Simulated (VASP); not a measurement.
# CrO2 in VASP: single point with r2SCAN

Aim: the single point of CrO2 with r2SCAN.

All numbers are computed with VASP 6.6.1; they aren't measurements. Logs are shortened: lines on timing, memory, paths and dates and some standing lists are left out, and cuts for length are marked.

## Step 1: The cell of the first run

The cell holds a slab with vacuum, 9 atoms: a = 2.599 Å, b = 2.599 Å, c = 22.783 Å, α = 90.00°, β = 90.00°, γ = 120.00°.

## Step 2: Single point, r2SCAN

Input file POSCAR:

```
CrO2
1.0
    2.5985683512      0.0000000000      0.0000000000
   -1.2992841756      2.2504262056      0.0000000000
    0.0000000000      0.0000000000     22.7832870169
Cr O
3 6
Direct
    0.6666666667      0.3333333333      0.6597175490
    0.3333333333      0.6666666667      0.8831571319
    0.3333333333      0.6666666667      0.4363032863
    0.6666666667      0.3333333333      0.9333928763
    0.6666666667      0.3333333333      0.4865366429
    0.3333333333      0.6666666667      0.7099489396
    0.6666666667      0.3333333333      0.8329239183
    0.6666666667      0.3333333333      0.3860675844
    0.3333333333      0.6666666667      0.6094860612
```

Input file INCAR.step1:

```
ALGO = Normal ; EDIFF = 1E-4
ENCUT = 520 ; GGA = PE
ISMEAR = 0 ; LASPH = True
LCHARG = False ; LREAL = False
LWAVE = True ; NBANDS = 46
NELM = 100 ; PREC = Accurate
SIGMA = 0.1
```

Input file INCAR.step2:

```
ALGO = Normal ; EDIFF = 1E-6
ENCUT = 520 ; ISIF = 2
ISMEAR = 0 ; ISTART = 1
LASPH = True ; LCHARG = False
LMIXTAU = True ; LREAL = False
LWAVE = False ; METAGGA = R2SCAN
NBANDS = 46 ; NELM = 100
PREC = Accurate ; SIGMA = 0.1
```

Input file KPOINTS:

```
k-points
0
Gamma
  12 12 1
```

Potentials or basis: VASP PAW PBE potentials, release 64 (Cr_pv, O).

Launch:

```bash
$ cat potpaw_PBE.64/Cr_pv/POTCAR potpaw_PBE.64/O/POTCAR > POTCAR
$ cp INCAR.step1 INCAR
$ mpirun -np 1 vasp_std > vasp.out
$ cp INCAR.step2 INCAR
$ mpirun -np 1 vasp_std > vasp.out
```

OUTCAR:

```text
EDIFF = 1E-6
   ENCUT = 520
   ISIF = 2
   ISMEAR = 0
   ISTART = 1
   LASPH = True
   LREAL = False
   METAGGA = R2SCAN
   NELM = 100
   PREC = Accurate

 ion  position               nearest neighbor table
   1  0.667  0.333  0.660-   6 1.89   6 1.89   6 1.89   9 1.89   9 1.89   9 1.89
   2  0.333  0.667  0.883-   7 1.89   7 1.89   7 1.89   4 1.89   4 1.89   4 1.89
   3  0.333  0.667  0.436-   5 1.89   5 1.89   5 1.89   8 1.89   8 1.89   8 1.89
   4  0.667  0.333  0.933-   2 1.89   2 1.89   2 1.89
   5  0.667  0.333  0.487-   3 1.89   3 1.89   3 1.89
   6  0.333  0.667  0.710-   1 1.89   1 1.89   1 1.89
   7  0.667  0.333  0.833-   2 1.89   2 1.89   2 1.89
   8  0.667  0.333  0.386-   3 1.89   3 1.89   3 1.89
   9  0.333  0.667  0.609-   1 1.89   1 1.89   1 1.89

  LATTYP: Found a hexagonal cell.
 ALAT       =     2.5985683512
 C/A-ratio  =     8.7676304556

  Lattice vectors:

 A1 = (   2.5985683512,   0.0000000000,   0.0000000000)
 A2 = (  -1.2992841756,   2.2504262056,   0.0000000000)
 A3 = (   0.0000000000,   0.0000000000,  22.7832870169)

Analysis of symmetry for initial positions (statically):
=====================================================================
 Subroutine PRICEL returns:
 Original cell was already a primitive cell.

 Routine SETGRP: Setting up the symmetry group for a
 hexagonal supercell.

 Subroutine GETGRP returns: Found  6 space group operations
 (whereof  6 operations were pure point group operations)
 out of a pool of 24 trial point group operations.

The static configuration has the point symmetry C_3v.

Analysis of symmetry for dynamics (positions and initial velocities):
=====================================================================
 Subroutine PRICEL returns:
 Original cell was already a primitive cell.

 Routine SETGRP: Setting up the symmetry group for a
 hexagonal supercell.

 Subroutine GETGRP returns: Found  6 space group operations
 (whereof  6 operations were pure point group operations)
 out of a pool of 24 trial point group operations.

The dynamic configuration has the point symmetry C_3v.

 Subroutine INISYM returns: Found  6 space group operations
 (whereof  6 operations are pure point group operations),
 and found     1 'primitive' translations

----------------------------------------------------------------------------------------

                                     Primitive cell

  volume of cell :     133.2341

  direct lattice vectors                    reciprocal lattice vectors
     2.598568351  0.000000000  0.000000000     0.384827284  0.222180136  0.000000000
    -1.299284176  2.250426206  0.000000000     0.000000000  0.444360272  0.000000000
     0.000000000  0.000000000 22.783287017     0.000000000  0.000000000  0.043891823

  length of vectors
     2.598568351  2.598568351 22.783287017     0.444360272  0.444360272  0.043891823

  position of ions in fractional coordinates (direct lattice)
     0.666666667  0.333333333  0.659717549
     0.333333333  0.666666667  0.883157132
     0.333333333  0.666666667  0.436303286
     0.666666667  0.333333333  0.933392876
     0.666666667  0.333333333  0.486536643
     0.333333333  0.666666667  0.709948940
     0.666666667  0.333333333  0.832923918
     0.666666667  0.333333333  0.386067584
     0.333333333  0.666666667  0.609486061

  ion indices of the primitive-cell ions
   primitive index   ion index
                 1           1
                 2           2
                 3           3
                 4           4
                 5           5
                 6           6
                 7           7
                 8           8
                 9           9

----------------------------------------------------------------------------------------

 KPOINTS: k-points

Automatic generation of k-mesh.
 Grid dimensions read from file:
 generate k-points for:   12   12    1

 Generating k-lattice:

  Cartesian coordinates                     Fractional coordinates (reciprocal lattice)
     0.032068940  0.018515011  0.000000000     0.083333333  0.000000000  0.000000000
     0.000000000  0.037030023  0.000000000     0.000000000  0.083333333  0.000000000
     0.000000000  0.000000000  0.043891823     0.000000000  0.000000000  1.000000000

  Length of vectors
     0.037030023  0.037030023  0.043891823

  Shift w.r.t. Gamma in fractional coordinates (k-lattice)
     0.000000000  0.000000000  0.000000000

 Subroutine IBZKPT returns following result:
 ===========================================

 Found     19 irreducible k-points:

 Following reciprocal coordinates:
            Coordinates               Weight
  0.000000  0.000000  0.000000      1.000000
  0.083333  0.000000  0.000000      6.000000
  0.166667  0.000000  0.000000      6.000000
  0.250000  0.000000  0.000000      6.000000
  0.333333  0.000000  0.000000      6.000000
  0.416667  0.000000  0.000000      6.000000
[... 11 lines left out ...]
  0.333333  0.250000  0.000000     12.000000
  0.333333  0.333333  0.000000      2.000000
   k-points           NKPTS =     19   k-points in BZ     NKDIM =     19   number of bands    NBANDS=     46
   number of dos      NEDOS =    301   number of ions     NIONS =      9
   total plane-waves  NPLWV =  72000
   dimension x,y,z NGX =    20 NGY =   20 NGZ =  180
   dimension x,y,z NGXF=    40 NGYF=   40 NGZF=  360
   ions per type =               3   6
   NGX,Y,Z   is equivalent  to a cutoff of  12.80, 12.80, 13.13 a.u.
   NGXF,Y,Z  is equivalent  to a cutoff of  25.59, 25.59, 26.27 a.u.
 SYSTEM =  unknown system
   PREC   = accura    normal or accurate (medium, high low for compatibility)
   ISTART =      1    job   : 0-new  1-cont  2-samecut
   ICHARG =      0    charge: 1-file 2-atom 10-const
   ISPIN  =      1    spin polarized calculation?
   LNONCOLLINEAR =      F non collinear calculations
   LSORBIT =      F    spin-orbit coupling
   LASPH  =      T    aspherical Exc in radial PAW
   ENCUT  =  520.0 eV  38.22 Ry    6.18 a.u.   4.83  4.83 42.36*2*pi/ulx,y,z
   NELM   =    100;   NELMIN=  2; NELMDL=  0     # of ELM steps
   EDIFF  = 0.1E-05   stopping-criterion for ELM
   LREAL  =      F    real-space projection
   EDIFFG = 0.1E-04   stopping-criterion for IOM
   NSW    =      0    number of steps for IOM
   IBRION =     -1    ionic relax: 0-MD 1-quasi-New 2-CG
   NFREE  =      0    steps in history (QN), initial steepest desc. (CG)
   ISIF   =      2    stress and relaxation
   ISYM   =      2    0-nonsym 1-usesym 2-fastsym
   POTIM  = 0.5000    time-step for ionic-motion
   TEBEG  =    0.0;   TEEND  =   0.0 temperature during run
   PSTRESS=    0.0 pullay stress
   NELECT =      72.0000    total number of electrons
   NUPDOWN=      -1.0000    fix difference up-down
   EMIN   =  10.00;   EMAX   =-10.00  energy-range for DOS
   EFERMI =   0.00;   METHOD = LEGACY
   ISMEAR =     0;   SIGMA  =   0.10  broadening in eV -4-tet -1-fermi 0-gaus
   EFERMI_NEDOS =   21; number of points for ismear=-14 and -15
   IALGO  =     38    algorithm
   IMIX   =      4    mixing-type and parameters
     AMIX     =   0.40;   BMIX     =  1.00
     AMIX_MAG =   1.60;   BMIX_MAG =  1.00
  volume/ion in A,a.u.               =      14.80        99.90
  Fermi-wavevector in a.u.,A,eV,Ry     =   1.333462  2.519877 24.192795  1.778120
  Thomas-Fermi vector in A             =   2.462318
   LORBIT       =      0    0 simple, 1 ext, 2 COOP (PROOUT), +10 PAW based schemes
   METAGGA = R2SCAN    functional components
   LHFCALC =     F    Hartree Fock is set to
   AEXX    =    0.0000 exact exchange contribution
   IVDW    =     0    specifies the selected vdW correction
   LEPSILON=     F    determine dielectric tensor
   LRPA    =     F    only Hartree local field effects (RPA)
 non-spin polarized calculation
 Gauss-broadening in eV      SIGMA  =   0.10
  energy-cutoff  :      520.00
  volume of cell :      133.23
 maximum number of plane-waves:      3628
 NGX is ok and might be reduce to    20

 number of electron      72.0000021 magnetization

 Free energy of the ion-electron system (eV)
  ---------------------------------------------------
  ext. energy  EPLUGINS =         0.00000000
  ---------------------------------------------------
  free energy    TOTEN  =       -96.89185770 eV

  energy without entropy =      -96.89145584  energy(sigma->0) =      -96.89165677

 E-fermi :   0.9277     XC(G=0):  -8.3378

 val. band max:        0.8349451487   @ k =   0.0000   0.0000   0.0000
 cond. band min:       1.0761810666   @ k =   0.3333   0.3333   0.0000
 fundamental gap:      0.2412359179
 Fermi energy:         0.9276568308

 k-point     1 :       0.0000    0.0000    0.0000
  band No.  band energies     occupation
      1     -45.3566      2.00000
      2     -45.3511      2.00000
      3     -45.3510      2.00000
      4     -45.1101      2.00000
      5     -45.1101      2.00000
      6     -45.1048      2.00000
[... 38 lines left out ...]
     45       2.6319      0.00000
     46       2.6320      0.00000

 k-point     2 :       0.0833    0.0000    0.0000
  band No.  band energies     occupation
      1     -45.3466      2.00000
      2     -45.3411      2.00000
      3     -45.3410      2.00000
      4     -45.1567      2.00000
      5     -45.1513      2.00000
      6     -45.1513      2.00000
[... 38 lines left out ...]
     45       2.5927      0.00000
     46       2.7747      0.00000

 k-point     3 :       0.1667    0.0000    0.0000
  band No.  band energies     occupation
      1     -45.3192      2.00000
      2     -45.3137      2.00000
      3     -45.3136      2.00000
      4     -45.2824      2.00000
      5     -45.2771      2.00000
      6     -45.2770      2.00000
[... 773 lines left out ...]
     45       2.9503      0.00000
     46       3.5540      0.00000

 k-point    19 :       0.3333    0.3333    0.0000
  band No.  band energies     occupation
      1     -45.6191      2.00000
      2     -45.6136      2.00000
      3     -45.6136      2.00000
      4     -45.5223      2.00000
      5     -45.5169      2.00000
      6     -45.5169      2.00000
[... 38 lines left out ...]
     45       3.1026      0.00000
     46       3.7012      0.00000

------------------------ aborting loop because EDIFF is reached ----------------------------------------

  FORCE on cell =-STRESS in cart. coord.  units (eV):
  Direction    XX          YY          ZZ          XY          YZ          ZX
  --------------------------------------------------------------------------------------
  -------------------------------------------------------------------------------------
  Total        1.5696612      1.5696612      1.1989878      0.0000000     -0.0000000      0.0000000
  in kB       18.8756188     18.8756188     14.4181669      0.0000000     -0.0000000      0.0000000
  external PRESSURE =      17.3898015 kB  Pullay stress =       0.0000000 kB

 VOLUME and BASIS-vectors are now :
 -----------------------------------------------------------------------------
  energy-cutoff  :      520.00
  volume of cell :      133.23
      direct lattice vectors                 reciprocal lattice vectors
     2.598568351  0.000000000  0.000000000     0.384827284  0.222180136  0.000000000
    -1.299284176  2.250426206  0.000000000     0.000000000  0.444360272  0.000000000
     0.000000000  0.000000000 22.783287017     0.000000000  0.000000000  0.043891823

 POSITION                                       TOTAL-FORCE (eV/Angst)
 -----------------------------------------------------------------------------------
      1.29928      0.75014     15.03053        -0.000000      0.000000      0.000047
     -0.00000      1.50028     20.12122        -0.000000     -0.000000      0.001295
     -0.00000      1.50028      9.94042         0.000000     -0.000000     -0.001168
      1.29928      0.75014     21.26576         0.000000     -0.000000      0.192752
      1.29928      0.75014     11.08490         0.000000     -0.000000      0.190586
     -0.00000      1.50028     16.17497         0.000000      0.000000      0.195628
      1.29928      0.75014     18.97674         0.000000     -0.000000     -0.190823
      1.29928      0.75014      8.79589         0.000000     -0.000000     -0.192840
     -0.00000      1.50028     13.88610        -0.000000      0.000000     -0.195476
 -----------------------------------------------------------------------------------
    total drift:                               -0.000002      0.000001     -0.000070

  FREE ENERGIE OF THE ION-ELECTRON SYSTEM (eV)
  ---------------------------------------------------
  free  energy   TOTEN  =       -96.8918577016 eV

  energy  without entropy=      -96.8914558396  energy(sigma->0) =      -96.89165677
```

Run time: 7.1 min. Hardware: 1 thread of Intel Xeon 6975P-C (Granite Rapids), shared host; peak memory 0.32 GiB.

Results:

```
Free energy            : -96.8919 eV
Largest force          : 0.196 eV/Å
Band gap on the k mesh : 0.24 eV (least direct gap 1.64 eV)
```

Forces on the atoms (eV/Å):
```
Cr   0.000  0.000  0.000
Cr   0.000  0.000  0.001
Cr   0.000  0.000 -0.001
O    0.000  0.000  0.193
O    0.000  0.000  0.191
O    0.000  0.000  0.196
O    0.000  0.000 -0.191
O    0.000  0.000 -0.193
O    0.000  0.000 -0.195
```

Levels at points of the mesh, in eV from the valence-band top:
| k point | band 32 | band 33 | band 34 | band 35 | band 36 | band 37 | band 38 | band 39 | band 40 | band 41 |
| --- | --- | --- | --- | --- | --- | --- | --- | --- | --- | --- |
| (0.00, 0.00, 0.00) | -2.94 | -2.48 | -0.31 | -0.14 | 0.00 | 1.68 | 1.68 | 1.70 | 1.70 | 1.70 |
| (0.50, 0.00, 0.00) | -2.97 | -2.96 | -1.33 | -1.30 | -1.28 | 1.00 | 1.01 | 1.01 | 1.22 | 1.24 |

Caveat: there is no dipole correction, which matters where the two faces differ; the PAW data sets were made with another functional, which shifts forces and pressure a little; the run has no spin polarisation. Spin polarisation is off, so any magnetic state and its effect on volume and gap are missing.
